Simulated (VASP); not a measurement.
# Ag (P6_3/mmc) in VASP: single point with r2SCAN

Aim: the single point of Ag with r2SCAN.

Program: VASP 6.6.1. These are calculated values, not measurements. Logs are shortened: lines on timing, memory, paths and dates and some standing lists are left out, and cuts for length are marked.

### Step 1. The cell of the first run

The structure is hexagonal, space group P6_3/mmc (No. 194). Conventional cell: a = 2.886 Å, b = 2.886 Å, c = 10.000 Å, α = 90.00°, β = 90.00°, γ = 120.00°. Ag (site symmetry -6m2) has 12 Ag at 2.89 to 3.00 Å within 3.8 Å. Within 3.8 Å of Ag (site symmetry -3m) lie 12 Ag at 2.89 to 3.00 Å.

This isn't the form of Ag at room conditions, which is fcc.

### Step 2. Single point, r2SCAN

POSCAR reads:

```
Ag
1.0
    2.8861989086      0.0000000000      0.0000000000
   -1.4430994543      2.4995215753      0.0000000000
    0.0000000000      0.0000000000     10.0000000000
Ag
4
Direct
    0.3333333333      0.6666666667      0.2500000000
    0.6666666667      0.3333333333      0.7500000000
    0.0000000000      0.0000000000      0.0000000000
    0.0000000000      0.0000000000      0.5000000000
```

INCAR.step1 reads:

```
SYSTEM = Ag
ALGO = Normal ; EDIFF = 1E-5
ENCUT = 550 ; GGA = PE
GGA_COMPAT = .FALSE. ; ISMEAR = 0
LASPH = .TRUE. ; LCHARG = .FALSE.
LREAL = .FALSE. ; LWAVE = .TRUE.
NBANDS = 30 ; NELM = 120
PREC = Accurate ; SIGMA = 0.1
```

INCAR.step2 reads:

```
SYSTEM = Ag
ALGO = Normal ; EDIFF = 1E-6
ENCUT = 550 ; GGA_COMPAT = .FALSE.
ISIF = 2 ; ISMEAR = 0
ISTART = 1 ; LASPH = .TRUE.
LCHARG = .TRUE. ; LELF = .TRUE.
LMIXTAU = .TRUE. ; LREAL = .FALSE.
LVHAR = .TRUE. ; LWAVE = .FALSE.
METAGGA = R2SCAN ; NBANDS = 30
NELM = 120 ; PREC = Accurate
SIGMA = 0.1
```

KPOINTS reads:

```
k-points
0
G
  6 6 2
  0 0 0
```

Potentials or basis: VASP PAW PBE potentials, release 64 (Ag).

The run is started by

```console
> cat potpaw_PBE.64/Ag/POTCAR > POTCAR
> cp INCAR.step1 INCAR
> mpirun -np 1 vasp_std > vasp.out
> cp INCAR.step2 INCAR
> mpirun -np 1 vasp_std > vasp.out
```

OUTCAR:

```text
SYSTEM = Ag
   EDIFF = 1E-6
   ENCUT = 550
   ISIF = 2
   ISMEAR = 0
   ISTART = 1
   LASPH = .TRUE.
   LREAL = .FALSE.
   METAGGA = R2SCAN
   NELM = 120
   PREC = Accurate

 ion  position               nearest neighbor table
   1  0.333  0.667  0.250-   3 3.00   4 3.00   3 3.00   4 3.00   3 3.00   4 3.00
   2  0.667  0.333  0.750-   3 3.00   4 3.00   3 3.00   4 3.00   3 3.00   4 3.00
   3  0.000  0.000  0.000-   1 3.00   2 3.00   2 3.00   1 3.00   2 3.00   1 3.00
   4  0.000  0.000  0.500-   1 3.00   2 3.00   2 3.00   1 3.00   2 3.00   1 3.00

  LATTYP: Found a hexagonal cell.
 ALAT       =     2.8861989086
 C/A-ratio  =     3.4647646668

  Lattice vectors:

 A1 = (   2.8861989086,   0.0000000000,   0.0000000000)
 A2 = (  -1.4430994543,   2.4995215753,   0.0000000000)
 A3 = (   0.0000000000,   0.0000000000,  10.0000000000)

Analysis of symmetry for initial positions (statically):
=====================================================================
 Subroutine PRICEL returns:
 Original cell was already a primitive cell.

 Routine SETGRP: Setting up the symmetry group for a
 hexagonal supercell.

 Subroutine GETGRP returns: Found 24 space group operations
 (whereof 12 operations were pure point group operations)
 out of a pool of 24 trial point group operations.

The static configuration has the point symmetry D_3d.
 The point group associated with its full space group is D_6h.

Analysis of symmetry for dynamics (positions and initial velocities):
=====================================================================
 Subroutine PRICEL returns:
 Original cell was already a primitive cell.

 Routine SETGRP: Setting up the symmetry group for a
 hexagonal supercell.

 Subroutine GETGRP returns: Found 24 space group operations
 (whereof 12 operations were pure point group operations)
 out of a pool of 24 trial point group operations.

The dynamic configuration has the point symmetry D_3d.
 The point group associated with its full space group is D_6h.

 Subroutine INISYM returns: Found 24 space group operations
 (whereof 12 operations are pure point group operations),
 and found     1 'primitive' translations

----------------------------------------------------------------------------------------

                                     Primitive cell

  volume of cell :      72.1412

  direct lattice vectors                    reciprocal lattice vectors
     2.886198909  0.000000000  0.000000000     0.346476467  0.200038281  0.000000000
    -1.443099454  2.499521575  0.000000000     0.000000000  0.400076563  0.000000000
     0.000000000  0.000000000 10.000000000     0.000000000  0.000000000  0.100000000

  length of vectors
     2.886198909  2.886198909 10.000000000     0.400076563  0.400076563  0.100000000

  position of ions in fractional coordinates (direct lattice)
     0.333333333  0.666666667  0.250000000
     0.666666667  0.333333333  0.750000000
     0.000000000  0.000000000  0.000000000
     0.000000000  0.000000000  0.500000000

  ion indices of the primitive-cell ions
   primitive index   ion index
                 1           1
                 2           2
                 3           3
                 4           4

----------------------------------------------------------------------------------------

 KPOINTS: k-points

Automatic generation of k-mesh.
 Grid dimensions read from file:
 generate k-points for:    6    6    2

 Generating k-lattice:

  Cartesian coordinates                     Fractional coordinates (reciprocal lattice)
     0.057746078  0.033339714  0.000000000     0.166666667 -0.000000000  0.000000000
     0.000000000  0.066679427  0.000000000     0.000000000  0.166666667  0.000000000
     0.000000000  0.000000000  0.050000000     0.000000000  0.000000000  0.500000000

  Length of vectors
     0.066679427  0.066679427  0.050000000

  Shift w.r.t. Gamma in fractional coordinates (k-lattice)
     0.000000000  0.000000000  0.000000000

 Subroutine IBZKPT returns following result:
 ===========================================

 Found     14 irreducible k-points:

 Following reciprocal coordinates:
            Coordinates               Weight
  0.000000  0.000000  0.000000      1.000000
  0.166667  0.000000  0.000000      6.000000
  0.333333 -0.000000  0.000000      6.000000
  0.500000  0.000000  0.000000      3.000000
  0.166667  0.166667  0.000000      6.000000
  0.333333  0.166667  0.000000     12.000000
  0.333333  0.333333  0.000000      2.000000
  0.000000  0.000000  0.500000      1.000000
  0.166667  0.000000  0.500000      6.000000
  0.333333 -0.000000  0.500000      6.000000
  0.500000  0.000000  0.500000      3.000000
  0.166667  0.166667  0.500000      6.000000
  0.333333  0.166667  0.500000     12.000000
  0.333333  0.333333  0.500000      2.000000
   k-points           NKPTS =     14   k-points in BZ     NKDIM =     14   number of bands    NBANDS=     30
   number of dos      NEDOS =    301   number of ions     NIONS =      4
   total plane-waves  NPLWV =  46080
   dimension x,y,z NGX =    24 NGY =   24 NGZ =   80
   dimension x,y,z NGXF=    48 NGYF=   48 NGZF=  160
   ions per type =               4
   NGX,Y,Z   is equivalent  to a cutoff of  13.82, 13.82, 13.30 a.u.
   NGXF,Y,Z  is equivalent  to a cutoff of  27.65, 27.65, 26.60 a.u.
 SYSTEM =  Ag
   PREC   = accura    normal or accurate (medium, high low for compatibility)
   ISTART =      1    job   : 0-new  1-cont  2-samecut
   ICHARG =      0    charge: 1-file 2-atom 10-const
   ISPIN  =      1    spin polarized calculation?
   LNONCOLLINEAR =      F non collinear calculations
   LSORBIT =      F    spin-orbit coupling
   LASPH  =      T    aspherical Exc in radial PAW
   ENCUT  =  550.0 eV  40.42 Ry    6.36 a.u.   5.52  5.52 19.12*2*pi/ulx,y,z
   NELM   =    120;   NELMIN=  2; NELMDL=  0     # of ELM steps
   EDIFF  = 0.1E-05   stopping-criterion for ELM
   LREAL  =      F    real-space projection
   EDIFFG = 0.1E-04   stopping-criterion for IOM
   NSW    =      0    number of steps for IOM
   IBRION =     -1    ionic relax: 0-MD 1-quasi-New 2-CG
   NFREE  =      0    steps in history (QN), initial steepest desc. (CG)
   ISIF   =      2    stress and relaxation
   ISYM   =      2    0-nonsym 1-usesym 2-fastsym
   POTIM  = 0.5000    time-step for ionic-motion
   TEBEG  =    0.0;   TEEND  =   0.0 temperature during run
   PSTRESS=    0.0 pullay stress
   NELECT =      44.0000    total number of electrons
   NUPDOWN=      -1.0000    fix difference up-down
   EMIN   =  10.00;   EMAX   =-10.00  energy-range for DOS
   EFERMI =   0.00;   METHOD = LEGACY
   ISMEAR =     0;   SIGMA  =   0.10  broadening in eV -4-tet -1-fermi 0-gaus
   EFERMI_NEDOS =   21; number of points for ismear=-14 and -15
   IALGO  =     38    algorithm
   IMIX   =      4    mixing-type and parameters
     AMIX     =   0.40;   BMIX     =  1.00
     AMIX_MAG =   1.60;   BMIX_MAG =  1.00
  volume/ion in A,a.u.               =      18.04       121.71
  Fermi-wavevector in a.u.,A,eV,Ry     =   1.388347  2.623595 26.225328  1.927507
  Thomas-Fermi vector in A             =   2.512482
   LORBIT       =      0    0 simple, 1 ext, 2 COOP (PROOUT), +10 PAW based schemes
   METAGGA = R2SCAN    functional components
   LHFCALC =     F    Hartree Fock is set to
   AEXX    =    0.0000 exact exchange contribution
   IVDW    =     0    specifies the selected vdW correction
   LEPSILON=     F    determine dielectric tensor
   LRPA    =     F    only Hartree local field effects (RPA)
 non-spin polarized calculation
 Gauss-broadening in eV      SIGMA  =   0.10
  energy-cutoff  :      550.00
  volume of cell :       72.14
 maximum number of plane-waves:      2150
 NGX is ok and might be reduce to    24

 number of electron      43.9999999 magnetization

 Free energy of the ion-electron system (eV)
  ---------------------------------------------------
  ext. energy  EPLUGINS =         0.00000000
  ---------------------------------------------------
  free energy    TOTEN  =       -85.20553006 eV

  energy without entropy =      -85.19652910  energy(sigma->0) =      -85.20102958

 E-fermi :   7.7214     XC(G=0): -12.5711

 val. band max:        7.6289331472   @ k =   0.3333   0.1667   0.5000
 cond. band min:       7.8134453528   @ k =   0.5000   0.0000   0.0000
 fundamental gap:      0.1845122056
 Fermi energy:         7.7214349780

 k-point     1 :       0.0000    0.0000    0.0000
  band No.  band energies     occupation
      1       0.1460      2.00000
      2       1.2463      2.00000
      3       1.2597      2.00000
      4       1.2611      2.00000
      5       2.5145      2.00000
      6       2.7704      2.00000
[... 22 lines left out ...]
     29      24.1199      0.00000
     30      25.0888      0.00000

 k-point     2 :       0.1667    0.0000    0.0000
  band No.  band energies     occupation
      1       0.8931      2.00000
      2       1.6358      2.00000
      3       1.8265      2.00000
      4       1.8336      2.00000
      5       2.3737      2.00000
      6       2.4755      2.00000
[... 22 lines left out ...]
     29      22.1925      0.00000
     30      22.2016      0.00000

 k-point     3 :       0.3333   -0.0000    0.0000
  band No.  band energies     occupation
      1       1.4941      2.00000
      2       1.5290      2.00000
      3       1.5844      2.00000
      4       1.8223      2.00000
      5       1.9475      2.00000
      6       2.1935      2.00000
[... 22 lines left out ...]
     29      19.4296      0.00000
     30      19.5736      0.00000

 k-point     4 :       0.5000    0.0000    0.0000
  band No.  band energies     occupation
      1       1.2679      2.00000
      2       1.2855      2.00000
      3       1.3340      2.00000
      4       1.5904      2.00000
      5       1.7038      2.00000
      6       2.0880      2.00000
[... 286 lines left out ...]
     29      18.5429      0.00000
     30      18.5429      0.00000

 k-point    13 :       0.3333    0.1667    0.5000
  band No.  band energies     occupation
      1       1.7525      2.00000
      2       1.7525      2.00000
      3       1.8782      2.00000
      4       1.8782      2.00000
      5       1.8939      2.00000
      6       1.8939      2.00000
[... 22 lines left out ...]
     29      16.5976      0.00000
     30      16.5976      0.00000

 k-point    14 :       0.3333    0.3333    0.5000
  band No.  band energies     occupation
      1       1.9202      2.00000
      2       1.9202      2.00000
      3       2.1927      2.00000
      4       2.1927      2.00000
      5       2.4160      2.00000
      6       2.4160      2.00000
[... 22 lines left out ...]
     29      15.0681      0.00000
     30      15.0681      0.00000

------------------------ aborting loop because EDIFF is reached ----------------------------------------

  FORCE on cell =-STRESS in cart. coord.  units (eV):
  Direction    XX          YY          ZZ          XY          YZ          ZX
  --------------------------------------------------------------------------------------
  -------------------------------------------------------------------------------------
  Total        0.3408747      0.3408747     -4.2383863      0.0000000     -0.0000000      0.0000000
  in kB        7.5704578      7.5704578    -94.1299800      0.0000000     -0.0000000      0.0000000
  external PRESSURE =     -26.3296881 kB  Pullay stress =       0.0000000 kB

 VOLUME and BASIS-vectors are now :
 -----------------------------------------------------------------------------
  energy-cutoff  :      550.00
  volume of cell :       72.14
      direct lattice vectors                 reciprocal lattice vectors
     2.886198909  0.000000000  0.000000000     0.346476467  0.200038281  0.000000000
    -1.443099454  2.499521575  0.000000000     0.000000000  0.400076563  0.000000000
     0.000000000  0.000000000 10.000000000     0.000000000  0.000000000  0.100000000

 POSITION                                       TOTAL-FORCE (eV/Angst)
 -----------------------------------------------------------------------------------
     -0.00000      1.66635      2.50000         0.000000      0.000000      0.000000
      1.44310      0.83317      7.50000         0.000000     -0.000000     -0.000000
      0.00000      0.00000      0.00000        -0.000000      0.000000      0.000000
      0.00000      0.00000      5.00000        -0.000000      0.000000      0.000000
 -----------------------------------------------------------------------------------
    total drift:                               -0.000000      0.000000     -0.000000

  FREE ENERGIE OF THE ION-ELECTRON SYSTEM (eV)
  ---------------------------------------------------
  free  energy   TOTEN  =       -85.2055300637 eV

  energy  without entropy=      -85.1965291018  energy(sigma->0) =      -85.20102958
```

It took 4 min on 1 thread of Intel Xeon 8259CL, shared host; peak memory 0.21 GiB.

Results:

```
Free energy            : -85.2055 eV
Pressure               : -2.6 GPa
Band gap on the k mesh : zero (bands 22 and 23 overlap by 7.17 eV)
```

Caveat: the k points lie up to 0.42 Å⁻¹ apart, too coarse for converged energies and pressures of a metal; the PAW data sets were made with another functional, which shifts forces and pressure a little.

The gap in the log of VASP goes by the Fermi energy; the results here count the filled bands.